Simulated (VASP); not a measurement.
# ScAs: single point with LDA

The system is ScAs, a slab with vacuum.

```
CELL_PARAMETERS angstrom
4.41672 0.00000 0.00000
-2.20836 3.82499 0.00000
0.00000 0.00000 24.60000
ATOMIC_POSITIONS crystal
Sc 0.33333 0.66667 0.33331
As 0.66667 0.33333 0.33336
```

```
Program             : VASP 6.6.1
Task                : single point
Functional          : LDA
Potentials or basis : VASP PAW LDA potentials, release 64 (Sc_sv, As)
Cutoff              : 400 eV
k mesh              : 6 × 6 × 1
Occupations         : gaussian, width 0.01 eV
Spin                : no spin polarisation
```

```yaml
Band_gap_on_the_k_mesh: 1.70 eV (least direct gap 1.95 eV)
```

Levels at points of the mesh, in eV from the valence-band top:
| k point | band 4 | band 5 | band 6 | band 7 | band 8 | band 9 | band 10 | band 11 | band 12 | band 13 |
| --- | --- | --- | --- | --- | --- | --- | --- | --- | --- | --- |
| (0.00, 0.00, 0.00) | -27.49 | -8.97 | -0.88 | -0.88 | -0.31 | 1.70 | 2.35 | 2.35 | 3.99 | 4.85 |
| (0.50, 0.00, 0.00) | -27.50 | -8.45 | -1.75 | -0.26 | 0.00 | 2.11 | 2.18 | 2.23 | 3.21 | 3.21 |

Wall time 62 s on 1 thread of Intel(R) Xeon(R) Processor (Emerald Rapids) (shared host), peak memory 0.29 GiB.
